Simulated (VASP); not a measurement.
# Hf6AlO16 (a cell with a defect) in VASP: notebook

Runs on Hf6AlO16 (a cell with a defect). Level: r2SCANh. Tasks: single point.

Program: VASP 6.6.1. These are calculated values, not measurements. Logs are shortened: lines on timing, memory, paths and dates and some standing lists are left out, and cuts for length are marked.

## Step 1: The cell of the first run

The cell holds a defect, 23 atoms: a = 7.471 Å, b = 6.784 Å, c = 7.336 Å, α = 63.75°, β = 65.72°, γ = 61.72°.

## Step 2: Single point, r2SCANh, collinear spin

The input, POSCAR:

```
Hf6AlO16
1.0
   -0.8929106200      5.2124939800      5.2775973300
    4.2687115500      0.0000000000      5.2725637200
    5.1616221700      5.2124939800     -0.0050336100
Hf Al O
6 1 16
Direct
    0.4691924600      0.2609790100      0.0205304700
    0.9398907600      0.7791718600      0.4959215900
    0.0389933300      0.7669081900      0.9359401300
    0.0976000400      0.2334385200      0.4785030100
    0.5766129500      0.7324174000      0.9603320100
    1.0020132100      0.2257624700      0.0518594100
    0.4353206600      0.6175315900      0.5181319800
    0.1732555900      0.8175316400      0.6051303300
    0.6889045300      0.3417484800      0.0441299800
    0.1180685600      0.4180697800      0.1248963000
    0.6379837500      0.8817356300      0.6484112100
    0.3535633500      0.6533560100      0.9393125500
    0.9364621100      0.1280406200      0.3747309100
    0.3972319600      0.0855284200      0.3308163400
    0.9244216900      0.5810079600      0.8543743100
    0.3162339300      0.0172580100      0.0356717500
    0.8089423200      0.5278989200      0.5111666700
    0.0767471700      0.1218305800      0.7882962400
    0.5832385500      0.6236834500      0.2689012600
    0.1953308200      0.4928157700      0.4512213800
    0.7288097400      0.9766875000      0.9292224200
    0.4460425900      0.3690519800      0.7249497500
    0.9538438300      0.8837059700      0.1853009400
```

The input, INCAR.step1:

```
SYSTEM = Hf6AlO16
PREC     = Accurate       ! precision mode
ENCUT    = 580            ! plane-wave cutoff, eV
EDIFF    = 1E-5           ! SCF threshold, eV
ISMEAR   = -1             ! smearing method
SIGMA    = 0.01           ! smearing width, eV
LREAL    = .False.        ! projectors in reciprocal space
LASPH    = .True.         ! aspherical terms in the spheres
NELM     = 200            ! most SCF steps
ALGO     = Normal         ! electronic algorithm
ISIF     = 2              ! what is computed and relaxed
LWAVE    = .True.         ! write WAVECAR
LCHARG   = .False.        ! write CHGCAR
ISPIN    = 2              ! spin polarisation
MAGMOM   = 0 -0.01 0 -0.01 0 0 0 0 0 0.01 0.1 0 0.01 0.01 0 0.06 0.66 0.04 0.13 0.05 0.01 0.01 0.01 ! initial moments
LORBIT   = 11             ! projections on sites
NUPDOWN  = 1.0            ! fixed moment
LMAXMIX  = 4              ! l up to which the mixer works
NBANDS   = 100            ! bands
GGA      = PE             ! functional
NELECT   = 163.0        
GGA_COMPAT= .False.
```

The input, INCAR.step2:

```
SYSTEM = Hf6AlO16
PREC     = Accurate       ! precision mode
ENCUT    = 580            ! plane-wave cutoff, eV
EDIFF    = 1E-6           ! SCF threshold, eV
ISMEAR   = -1             ! smearing method
SIGMA    = 0.01           ! smearing width, eV
LREAL    = .False.        ! projectors in reciprocal space
LASPH    = .True.         ! aspherical terms in the spheres
NELM     = 200            ! most SCF steps
ALGO     = Normal         ! electronic algorithm
ISIF     = 2              ! what is computed and relaxed
LWAVE    = .False.        ! write WAVECAR
LCHARG   = .False.        ! write CHGCAR
ISPIN    = 2              ! spin polarisation
MAGMOM   = 0 -0.01 0 -0.01 0 0 0 0 0 0.01 0.1 0 0.01 0.01 0 0.06 0.66 0.04 0.13 0.05 0.01 0.01 0.01 ! initial moments
LORBIT   = 11             ! projections on sites
NUPDOWN  = 1.0            ! fixed moment
LMAXMIX  = 4              ! l up to which the mixer works
METAGGA  = R2SCAN         ! meta-GGA
LHFCALC  = .True.         ! exact exchange
AEXX     = 0.1            ! exact-exchange fraction
LMIXTAU  = .True.       
PRECFOCK = Fast         
NBANDS   = 100            ! bands
ISTART   = 1            
NELECT   = 163.0        
GGA_COMPAT= .False.
```

The input, KPOINTS:

```
regular mesh
0
Gamma
  1 1 1
  0 0 0
```

Potentials or basis: VASP PAW PBE potentials, release 64 (Hf_pv, Al, O).

On the command line:

```console
$ cat potpaw_PBE.64/Hf_pv/POTCAR potpaw_PBE.64/Al/POTCAR potpaw_PBE.64/O/POTCAR > POTCAR
$ cp INCAR.step1 INCAR
$ mpirun -np 1 vasp_gam > vasp.out
$ cp INCAR.step2 INCAR
$ mpirun -np 1 vasp_gam > vasp.out
```

OUTCAR:

```text
SYSTEM = Hf6AlO16
   PREC = Accurate
   ENCUT = 580
   EDIFF = 1E-6
   ISMEAR = -1
   LREAL = .False.
   LASPH = .True.
   NELM = 200
   ISIF = 2
   ISPIN = 2
   LORBIT = 11
   NUPDOWN = 1.0
   METAGGA = R2SCAN
   LHFCALC = .True.
   AEXX = 0.1
   PRECFOCK = Fast
   ISTART = 1
   NELECT = 163.0

 ion  position               nearest neighbor table
   1  0.469  0.261  0.021-  22 2.01  14 2.02   9 2.05  21 2.11  10 2.24  12 2.24  16 2.36   4 3.36
                             3 3.43   7 3.44   5 3.46   5 3.48   6 3.52
   2  0.940  0.779  0.496-  11 1.99  20 2.01  23 2.04  13 2.12  17 2.28  15 2.35   8 2.35   4 3.36
                             5 3.37   6 3.37   7 3.38   3 3.56   4 3.72
   3  0.039  0.767  0.936-  23 2.06  21 2.07  10 2.08  12 2.11   8 2.14  15 2.19  18 2.27   7 3.41
                             1 3.43   6 3.44   4 3.49   5 3.50   6 3.50   2 3.56
   4  0.098  0.233  0.479-  14 2.01  18 2.02  20 2.11  13 2.14  17 2.15  10 2.30   8 2.40   2 3.36
                             1 3.36   3 3.49   6 3.51   2 3.72
   5  0.577  0.732  0.960-  11 2.00  12 2.05  19 2.06  16 2.08  15 2.22   9 2.23  21 2.31   2 3.37
                             6 3.42   1 3.46   1 3.48   3 3.50   7 3.59
   6  0.002  0.226  0.052-  13 2.06  16 2.07   9 2.10  18 2.12  15 2.13  10 2.19  23 2.23   2 3.37
                             5 3.42   3 3.44   3 3.50   4 3.51   1 3.52
   7  0.435  0.618  0.518-  22 1.69  19 1.70   8 1.82  17 2.54  20 2.59   2 3.38   3 3.41   1 3.44
                             5 3.59
   8  0.173  0.818  0.605-   7 1.82   3 2.14   2 2.35   4 2.40
   9  0.689  0.342  0.044-   1 2.05   6 2.10   5 2.23
  10  0.118  0.418  0.125-   3 2.08   6 2.19   1 2.24   4 2.30
  11  0.638  0.882  0.648-   2 1.99   5 2.00
  12  0.354  0.653  0.939-   5 2.05   3 2.11   1 2.24
  13  0.936  0.128  0.375-   6 2.06   2 2.12   4 2.14
  14  0.397  0.086  0.331-   4 2.01   1 2.02
  15  0.924  0.581  0.854-   6 2.13   3 2.19   5 2.22   2 2.35
  16  0.316  0.017  0.036-   6 2.07   5 2.08   1 2.36
  17  0.809  0.528  0.511-   4 2.15   2 2.28   7 2.54
  18  0.077  0.122  0.788-   4 2.02   6 2.12   3 2.27
  19  0.583  0.624  0.269-   7 1.70   5 2.06
  20  0.195  0.493  0.451-   2 2.01   4 2.11   7 2.59
  21  0.729  0.977  0.929-   3 2.07   1 2.11   5 2.31
  22  0.446  0.369  0.725-   7 1.69   1 2.01
  23  0.954  0.884  0.185-   2 2.04   3 2.06   6 2.23

  LATTYP: Found a base centered monoclinic cell.
 ALAT       =    10.3232492488
 B/A-ratio  =     1.0098552993
 C/A-ratio  =     0.6571515129
 COS(beta)  =    -0.6284796796

  Lattice vectors:

 A1 = (  -5.1616221700,   5.2124939800,   0.0050336100)
 A2 = (  -5.1616221700,  -5.2124939800,   0.0050336100)
 A3 = (   4.2687115500,   0.0000000000,   5.2725637200)

Analysis of symmetry for initial positions (statically):
=====================================================================
 Subroutine PRICEL returns:
 Original cell was already a primitive cell.

 Routine SETGRP: Setting up the symmetry group for a
 base centered monoclinic supercell.

 Subroutine GETGRP returns: Found  1 space group operations
 (whereof  1 operations were pure point group operations)
 out of a pool of  4 trial point group operations.

The static configuration has the point symmetry C_1 .

Analysis of symmetry for dynamics (positions and initial velocities):
=====================================================================
 Subroutine PRICEL returns:
 Original cell was already a primitive cell.

 Routine SETGRP: Setting up the symmetry group for a
 base centered monoclinic supercell.

 Subroutine GETGRP returns: Found  1 space group operations
 (whereof  1 operations were pure point group operations)
 out of a pool of  4 trial point group operations.

The dynamic configuration has the point symmetry C_1 .

Analysis of structural, dynamic, and magnetic symmetry:
=====================================================================
 Subroutine PRICEL returns:
 Original cell was already a primitive cell.

 Routine SETGRP: Setting up the symmetry group for a
[... 42 lines left out ...]
  ---------------------------------------------------
  free energy    TOTEN  =      -437.15691412 eV

  energy without entropy =     -437.15691412  energy(sigma->0) =     -437.15691412

 E-fermi :   1.6124     XC(G=0): -10.4626

 val. band max:        1.3375595686   @ k =   0.0000   0.0000   0.0000
 cond. band min:       2.7016322063   @ k =   0.0000   0.0000   0.0000
 fundamental gap:      1.3640726376
 Fermi energy:         1.6032049843

 spin component 1

 k-point     1 :       0.0000    0.0000    0.0000
  band No.  band energies     occupation
      1     -30.1983      1.00000
      2     -30.1270      1.00000
      3     -30.0454      1.00000
      4     -29.9971      1.00000
      5     -29.9312      1.00000
      6     -29.8593      1.00000
[... 85 lines left out ...]
     92       8.5068      0.00000
     93       8.6386      0.00000
 Fermi energy:         1.6123895547

 spin component 2

 k-point     1 :       0.0000    0.0000    0.0000
  band No.  band energies     occupation
      1     -30.2013      1.00000
      2     -30.1317      1.00000
      3     -30.0523      1.00000
      4     -29.9995      1.00000
      5     -29.9355      1.00000
      6     -29.8665      1.00000
[... 85 lines left out ...]
     92       8.5249      0.00000
     93       8.6732      0.00000
 [bands above 93 left out]

------------------------ aborting loop because EDIFF is reached ----------------------------------------

  FORCE on cell =-STRESS in cart. coord.  units (eV):
  Direction    XX          YY          ZZ          XY          YZ          ZX
  --------------------------------------------------------------------------------------
  -------------------------------------------------------------------------------------
  Total       15.7153030     21.0402329     17.1845645      3.4694777     -4.0518848     -0.6985152
  in kB       88.6761802    118.7229729     96.9667301     19.5770983    -22.8634258     -3.9414868
  external PRESSURE =     101.4552944 kB  Pullay stress =       0.0000000 kB

 VOLUME and BASIS-vectors are now :
 -----------------------------------------------------------------------------
  energy-cutoff  :      580.00
  volume of cell :      283.94
      direct lattice vectors                 reciprocal lattice vectors
    -0.892910620  5.212493980  5.277597330    -0.096792351  0.095923372  0.078363895
     4.268711550  0.000000000  5.272563720     0.096977163 -0.095923372  0.111147536
     5.161622170  5.212493980 -0.005033610     0.096792351  0.095923372 -0.078363895

 POSITION                                       TOTAL-FORCE (eV/Angst)
 -----------------------------------------------------------------------------------
      0.80107      2.55268      3.85213        -0.163302      0.025164     -0.226307
      5.04658      7.48416      9.06610         0.302886     -0.076521      0.509996
      8.06986      5.08183      4.24465         0.073176      0.020025      0.131381
      3.37919      3.00293      1.74350        -1.001329      0.753043      0.317220
      7.56849      8.01132      6.90001         0.308214     -0.249964      0.061265
      1.22960      0.28081      1.20071        -0.262942      0.190957     -0.018178
[... 15 lines left out ...]
      4.91902      6.10379      4.29623         0.336330      0.159119      0.376955
      3.87704      5.93779      9.69247        -0.026562      0.179415     -0.038968
 -----------------------------------------------------------------------------------
    total drift:                               -0.000093      0.000246     -0.000701

  FREE ENERGIE OF THE ION-ELECTRON SYSTEM (eV)
  ---------------------------------------------------
  free  energy   TOTEN  =      -437.1569141212 eV

  energy  without entropy=     -437.1569141212  energy(sigma->0) =     -437.15691412

 total charge

# of ion       s       p       d       tot
------------------------------------------
    1        0.336   6.693   1.539   8.568
    2        0.335   6.677   1.594   8.606
    3        0.337   6.694   1.523   8.554
    4        0.334   6.671   1.539   8.544
    5        0.338   6.708   1.543   8.588
    6        0.331   6.683   1.516   8.530
[... 15 lines left out ...]
   22        1.566   3.625   0.000   5.192
   23        1.564   3.612   0.000   5.177
--------------------------------------------------
tot         27.454  97.828   9.254 134.537

 magnetization (x)

# of ion       s       p       d       tot
------------------------------------------
    1       -0.000  -0.001  -0.002  -0.003
    2       -0.002  -0.004  -0.017  -0.023
    3       -0.000  -0.000  -0.002  -0.003
    4       -0.001  -0.006  -0.023  -0.030
    5       -0.000  -0.000  -0.010  -0.011
    6       -0.000  -0.000  -0.005  -0.005
[... 15 lines left out ...]
   22        0.000   0.008   0.000   0.008
   23        0.000   0.004   0.000   0.005
--------------------------------------------------
tot          0.013   0.906  -0.059   0.860
```

Wall time 17 min (1 thread of AMD EPYC 7R43 (Zen 3), shared host); peak memory 0.67 GiB.

Results:

- Free energy: -437.1569 eV
- Largest force: 1.292 eV/Å
- Net moment: 1.00 μB per cell
- Site moments: Hf -0.00, -0.02, -0.03, -0.01 (each value once); Al -0.00; O +0.00, +0.01, +0.09, -0.00, +0.05, +0.54, +0.03, +0.13, +0.04 (each value once) μB
- Valence electrons inside the program's atomic spheres: Hf 8.57, 8.61, 8.55, 8.54, 8.59, 8.53; Al 0.82; O 5.18, 5.16, 5.12, 5.17, 5.13, 5.14, 4.96, 5.11, 5.19 (each value once)

Forces on the atoms (eV/Å):
```
Hf  -0.163  0.025 -0.226
Hf   0.303 -0.077  0.510
Hf   0.073  0.020  0.131
Hf  -1.001  0.753  0.317
Hf   0.308 -0.250  0.061
Hf  -0.263  0.191 -0.018
Al  -0.060 -0.278 -0.343
O    0.034  0.037 -0.118
O   -0.059 -0.164  0.143
O    0.067 -0.098 -0.009
O   -0.464  0.636 -0.023
O   -0.035  0.075 -0.114
O   -0.145  0.166  0.078
O    0.434 -0.522 -0.016
O    0.078  0.046 -0.023
O    0.044 -0.109  0.055
O    0.052 -0.139 -0.064
O   -0.041 -0.429 -0.080
O    0.163  0.086  0.001
O    0.362 -0.499 -0.483
O    0.004  0.192 -0.117
O    0.336  0.159  0.377
O   -0.027  0.179 -0.039
```

Caveat: the k points lie up to 1.11 Å⁻¹ apart; the cell carries a net charge on a neutralising background, which shifts energy and pressure; the cell is charged against a uniform background, so pressure and absolute levels hang on convention; the PAW data sets were made with another functional, which shifts forces and pressure a little; spin-orbit coupling is left out, which moves the levels of the heavy elements; the total moment is fixed, so each spin has its own Fermi level.

## Step 3: Single point, r2SCANh, collinear spin

The input, POSCAR:

```
Hf6AlO16
1.0
   -0.8929106200      5.2124939800      5.2775973300
    4.2687115500      0.0000000000      5.2725637200
    5.1616221700      5.2124939800     -0.0050336100
Hf Al O
6 1 16
Direct
    0.4622522300      0.2797243400     -0.0047692200
    0.9571419100      0.7572529600      0.5198122300
    0.0149879400      0.7688501300      0.9532735300
    0.1101492800      0.1962048700      0.4881203700
    0.5631715000      0.7380743300      0.9656499900
    0.9858069100      0.2247956100      0.0598124700
    0.5804692200      0.7125449200      0.4698278300
    0.1343797800      0.8241213500      0.6345054000
    0.6695496100      0.3395939600      0.0571321100
    0.1225200800      0.4059007300      0.1174106700
    0.6302930300      0.8433121300      0.6320758900
    0.3260945600      0.6623669500      0.9705385800
    0.9400867500      0.1155533900      0.3772307900
    0.4167921200      0.0405728600      0.3434772500
    0.9099204900      0.5771781700      0.8575195400
    0.3183876100      0.0446460600      0.0110296000
    0.8462113600      0.5010502500      0.5078386100
    0.0662543300      0.1177303300      0.8002148000
    0.6287784700      0.6472676100      0.2377991000
    0.1939440900      0.4755257700      0.4479161900
    0.7147334300      1.0008117900      0.8958065200
    0.5023420600      0.4662612400      0.6769850300
    0.9321194800      0.8822438300      0.2030999800
```

The input, INCAR.step1:

```
PREC     = Accurate       # precision mode
ENCUT    = 580            # plane-wave cutoff, eV
EDIFF    = 1E-5           # SCF threshold, eV
ISMEAR   = -1             # smearing method
SIGMA    = 0.01           # smearing width, eV
LREAL    = False          # projectors in reciprocal space
LASPH    = True           # aspherical terms in the spheres
NELM     = 200            # most SCF steps
ALGO     = Normal         # electronic algorithm
ISIF     = 2              # what is computed and relaxed
LWAVE    = True           # write WAVECAR
ISPIN    = 2              # spin polarisation
MAGMOM   = 0 0 0 -0.01 0 0 0 0.02 0 0 0 0.01 0.01 0 0 0.01 0.39 0.02 0 0.2 0.01 0.4 0.01 # initial moments
LORBIT   = 11             # projections on sites
NUPDOWN  = 1.0            # fixed moment
LMAXMIX  = 4              # l up to which the mixer works
GGA      = PE             # functional
NELECT   = 163.0        
NBANDS   = 100            # bands
GGA_COMPAT= False
```

The input, INCAR.step2:

```
PREC     = Accurate       # precision mode
ENCUT    = 580            # plane-wave cutoff, eV
EDIFF    = 1E-6           # SCF threshold, eV
ISMEAR   = -1             # smearing method
SIGMA    = 0.01           # smearing width, eV
LREAL    = False          # projectors in reciprocal space
LASPH    = True           # aspherical terms in the spheres
NELM     = 200            # most SCF steps
ALGO     = Normal         # electronic algorithm
ISIF     = 2              # what is computed and relaxed
LWAVE    = False          # write WAVECAR
LCHARG   = True           # write CHGCAR
ISPIN    = 2              # spin polarisation
MAGMOM   = 0 0 0 -0.01 0 0 0 0.02 0 0 0 0.01 0.01 0 0 0.01 0.39 0.02 0 0.2 0.01 0.4 0.01 # initial moments
LORBIT   = 11             # projections on sites
NUPDOWN  = 1.0            # fixed moment
LMAXMIX  = 4              # l up to which the mixer works
METAGGA  = R2SCAN         # meta-GGA
LHFCALC  = True           # exact exchange
AEXX     = 0.1            # exact-exchange fraction
LMIXTAU  = True         
PRECFOCK = Fast         
LELF     = True           # ELF
LVHAR    = True         
ISTART   = 1            
NELECT   = 163.0        
NBANDS   = 100            # bands
GGA_COMPAT= False
```

The input, KPOINTS:

```
Automatic mesh
0
Gamma
  1 1 1
```

Potentials or basis: VASP PAW PBE potentials, release 64 (Hf_pv, Al, O).

On the command line:

```console
$ cat potpaw_PBE.64/Hf_pv/POTCAR potpaw_PBE.64/Al/POTCAR potpaw_PBE.64/O/POTCAR > POTCAR
$ cp INCAR.step1 INCAR
$ mpirun -np 1 vasp_gam > vasp.out
$ cp INCAR.step2 INCAR
$ mpirun -np 1 vasp_gam > vasp.out
```

Wall time 15 min (1 thread of AMD EPYC 7R43 (Zen 3), shared host); peak memory 0.68 GiB.

Results (log left out):

```yaml
Free_energy: -438.0698 eV
Largest_force: 0.545 eV/Å
Net_moment: 1.00 μB per cell
Site_moments: Hf -0.01, -0.02, -0.00 (each value once); Al -0.01; O +0.02, +0.00, -0.00, +0.01, +0.34, +0.17, +0.36 (each value once) μB
Valence_electrons_inside_the_program's_atomic_spheres: Hf 8.42, 8.56, 8.53, 8.54, 8.51 (each value once); Al 0.72; O 5.17, 5.16, 5.15, 5.13, 5.19, 5.11, 5.08, 5.05 (each value once)
```

Forces on the atoms (eV/Å):
```
Hf   0.057  0.319 -0.039
Hf  -0.118  0.029  0.072
Hf   0.017  0.043  0.288
Hf   0.016  0.142  0.011
Hf   0.124 -0.011 -0.017
Hf  -0.143  0.008 -0.127
Al  -0.061 -0.118  0.087
O    0.282 -0.144 -0.190
O   -0.087 -0.234  0.107
O   -0.123 -0.107  0.082
O   -0.205  0.345 -0.096
O   -0.150  0.089 -0.035
O   -0.229  0.111  0.150
O    0.154 -0.216 -0.166
O    0.128 -0.005 -0.004
O   -0.009  0.048  0.132
O    0.021  0.025 -0.096
O   -0.008 -0.134 -0.132
O   -0.013 -0.220  0.126
O    0.343 -0.284 -0.314
O    0.126  0.139 -0.184
O    0.009  0.128  0.263
O   -0.133  0.049  0.081
```

Caveat: the k points lie up to 1.11 Å⁻¹ apart; the cell carries a net charge on a neutralising background, which shifts energy and pressure; the cell is charged against a uniform background, so pressure and absolute levels hang on convention; the PAW data sets were made with another functional, which shifts forces and pressure a little; spin-orbit coupling is left out, which moves the levels of the heavy elements; the total moment is fixed, so each spin has its own Fermi level.
